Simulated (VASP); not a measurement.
# LiZr2Mo (P6/mmm) in VASP: a series of runs, part 2 of 2

VASP 6.6.1.

**3. Single point, PBE, collinear spin**

This run uses another cell than the first one, of 19.95 Å³/atom.

INCAR

```
PREC = Accurate
ENCUT = 750
EDIFF = 1E-6
ISMEAR = 0
SIGMA = 0.1
LREAL = F
LASPH = T
NELM = 200
ALGO = Normal
ISIF = 2
LWAVE = F
LCHARG = T
ISPIN = 2
MAGMOM = 0 1 1 1
LORBIT = 11
LMAXMIX = 4
GGA = PE
LELF = T
LVHAR = T
NBANDS = 32
GGA_COMPAT = F
```

KPOINTS

```
regular mesh
0
Gamma
  6 6 4
```

POSCAR

```
LiZr2Mo
1.0
    4.6873485088      0.0000000000      0.0000000000
   -2.3436742544      4.0593628850      0.0000000000
    0.0000000000      0.0000000000      4.1946621729
Li Zr Mo
1 2 1
Direct
    0.0000000000      0.0000000000      0.0000000000
    0.3333333333      0.6666666667      0.0000000000
    0.6666666667      0.3333333333      0.0000000000
    0.0000000000      0.0000000000      0.5000000000
```

Potentials or basis: VASP PAW PBE potentials, release 64 (Li_sv, Zr_sv, Mo_sv).

Started as:

```bash
cat potpaw_PBE.64/Li_sv/POTCAR potpaw_PBE.64/Zr_sv/POTCAR potpaw_PBE.64/Mo_sv/POTCAR > POTCAR
mpirun -np 1 vasp_std > vasp.out
```

OUTCAR:

```text
PREC = Accurate
   ENCUT = 750
   EDIFF = 1E-6
   ISMEAR = 0
   LREAL = F
   LASPH = T
   NELM = 200
   ISIF = 2
   ISPIN = 2
   LORBIT = 11
   GGA = PE

 ion  position               nearest neighbor table
   1  0.000  0.000  0.000-   4 2.10   4 2.10   2 2.71   3 2.71   2 2.71   3 2.71   3 2.71   2 2.71

   2  0.333  0.667  0.000-   3 2.71   1 2.71   3 2.71   1 2.71   1 2.71   3 2.71   4 3.42   4 3.42
                             4 3.42   4 3.42   4 3.42   4 3.42
   3  0.667  0.333  0.000-   2 2.71   1 2.71   2 2.71   1 2.71   1 2.71   2 2.71   4 3.42   4 3.42
                             4 3.42   4 3.42   4 3.42   4 3.42
   4  0.000  0.000  0.500-   1 2.10   1 2.10   3 3.42   2 3.42   2 3.42   3 3.42   2 3.42   2 3.42
                             3 3.42   3 3.42   3 3.42   3 3.42   2 3.42   2 3.42

  LATTYP: Found a hexagonal cell.
 ALAT       =     4.6873485088
 C/A-ratio  =     0.8948901847

  Lattice vectors:

 A1 = (   4.6873485088,   0.0000000000,   0.0000000000)
 A2 = (  -2.3436742544,   4.0593628850,   0.0000000000)
 A3 = (   0.0000000000,   0.0000000000,   4.1946621729)
[... 1673 lines left out ...]

  FORCE on cell =-STRESS in cart. coord.  units (eV):
  Direction    XX          YY          ZZ          XY          YZ          ZX
  --------------------------------------------------------------------------------------
  -------------------------------------------------------------------------------------
  Total        1.2547151      1.2547151      0.1242064      0.0000000      0.0000000     -0.0000000
  in kB       25.1868347     25.1868347      2.4932871      0.0000000      0.0000000     -0.0000000
  external PRESSURE =      17.6223188 kB  Pullay stress =       0.0000000 kB

 VOLUME and BASIS-vectors are now :
 -----------------------------------------------------------------------------
  energy-cutoff  :      750.00
  volume of cell :       79.81
      direct lattice vectors                 reciprocal lattice vectors
     4.687348509  0.000000000  0.000000000     0.213340228  0.123172038  0.000000000
    -2.343674254  4.059362885  0.000000000     0.000000000  0.246344076  0.000000000
     0.000000000  0.000000000  4.194662173     0.000000000  0.000000000  0.238398221

 POSITION                                       TOTAL-FORCE (eV/Angst)
 -----------------------------------------------------------------------------------
      0.00000      0.00000      0.00000        -0.000000      0.000000      0.000000
     -0.00000      2.70624      0.00000        -0.000000      0.000000      0.000000
      2.34367      1.35312      0.00000         0.000000     -0.000000      0.000000
      0.00000      0.00000      2.09733         0.000000      0.000000      0.000000
 -----------------------------------------------------------------------------------
    total drift:                               -0.000000      0.000000      0.000000

  FREE ENERGIE OF THE ION-ELECTRON SYSTEM (eV)
  ---------------------------------------------------
  free  energy   TOTEN  =       -24.4713744069 eV

  energy  without entropy=      -24.4517279340  energy(sigma->0) =      -24.46155117

 total charge

# of ion       s       p       d       tot
------------------------------------------
    1        2.094   0.232   0.000   2.326
    2        2.222   5.929   1.819   9.970
    3        2.222   5.929   1.819   9.970
    4        2.301   6.067   3.845  12.213
--------------------------------------------------
tot          8.840  18.156   7.483  34.479

 magnetization (x)

# of ion       s       p       d       tot
------------------------------------------
    1        0.010   0.054   0.000   0.064
    2       -0.016  -0.002  -0.148  -0.166
    3       -0.016  -0.002  -0.148  -0.166
    4        0.043   0.023   1.749   1.815
--------------------------------------------------
tot          0.022   0.073   1.453   1.548
```

OSZICAR:

```text
N       E                     dE             d eps       ncg     rms          rms(c)
DAV:   1     0.506747633597E+03    0.50675E+03   -0.26403E+04  2688   0.168E+03
DAV:   2     0.462545558786E+01   -0.50212E+03   -0.48871E+03  3072   0.450E+02
DAV:   3    -0.252600435119E+02   -0.29885E+02   -0.28742E+02  5000   0.853E+01
DAV:   4    -0.265848266154E+02   -0.13248E+01   -0.13199E+01  3288   0.179E+01
[... 11 lines left out ...]
DAV:  16    -0.244713775896E+02   -0.22436E-03   -0.17631E-03  3608   0.125E-01    0.420E-02
DAV:  17    -0.244713735860E+02    0.40036E-05   -0.62723E-05  3808   0.321E-02    0.158E-02
DAV:  18    -0.244713730506E+02    0.53540E-06   -0.44208E-05  3208   0.250E-02    0.787E-03
DAV:  19    -0.244713743662E+02   -0.13156E-05   -0.58419E-06  2808   0.893E-03    0.375E-03
DAV:  20    -0.244713744069E+02   -0.40693E-07   -0.12005E-06  1776   0.348E-03
   1 F= -.24471374E+02 E0= -.24461551E+02  d E =-.196465E-01  mag=     1.6945
```

Wall time 4.1 min (1 thread of Intel Xeon 8481C, shared host); peak memory 0.39 GiB.

What came out:

```
Free energy                                           : -24.4714 eV
Pressure                                              : 1.8 GPa
Net moment                                            : 1.69 μB per cell
Site moments                                          : Li +0.06; Zr -0.17; Mo +1.81 μB
Valence electrons inside the program's atomic spheres : Li 2.33; Zr 9.97; Mo 12.21
```

Levels at points of the mesh, in eV from the Fermi level:
Spin up:
```tsv
k point	band 17	band 18	band 19	band 20	band 21	band 22	band 23	band 24	band 25	band 26
(0.00, 0.00, 0.00)	-1.00	-0.89	-0.89	-0.86	-0.86	0.60	0.60	0.86	1.75	1.75
(0.50, 0.00, 0.00)	-1.77	-1.09	-0.91	-0.59	-0.39	-0.03	0.03	0.76	1.94	2.21
(0.00, 0.00, 0.50)	-2.55	-1.94	-1.94	-1.68	1.71	1.71	2.07	2.07	2.19	2.20
(0.50, 0.00, 0.50)	-1.61	-1.54	-1.08	-0.45	-0.40	-0.34	0.50	1.02	1.25	3.72
```
Spin down:
| k point | band 15 | band 16 | band 17 | band 18 | band 19 | band 20 | band 21 | band 22 | band 23 | band 24 |
| --- | --- | --- | --- | --- | --- | --- | --- | --- | --- | --- |
| (0.00, 0.00, 0.00) | -1.73 | -0.88 | -0.88 | -0.20 | -0.20 | 0.19 | 0.19 | 0.44 | 0.44 | 1.74 |
| (0.50, 0.00, 0.00) | -2.46 | -1.86 | -1.35 | -1.03 | -0.35 | -0.17 | -0.03 | 0.54 | 0.91 | 1.55 |
| (0.00, 0.00, 0.50) | -2.16 | -2.16 | -2.16 | -1.43 | -1.43 | 0.08 | 1.51 | 1.51 | 2.01 | 2.28 |
| (0.50, 0.00, 0.50) | -2.38 | -1.90 | -1.70 | -1.13 | -0.30 | 0.06 | 0.68 | 0.90 | 0.91 | 1.00 |

Caveat: the k points lie up to 0.37 Å⁻¹ apart.
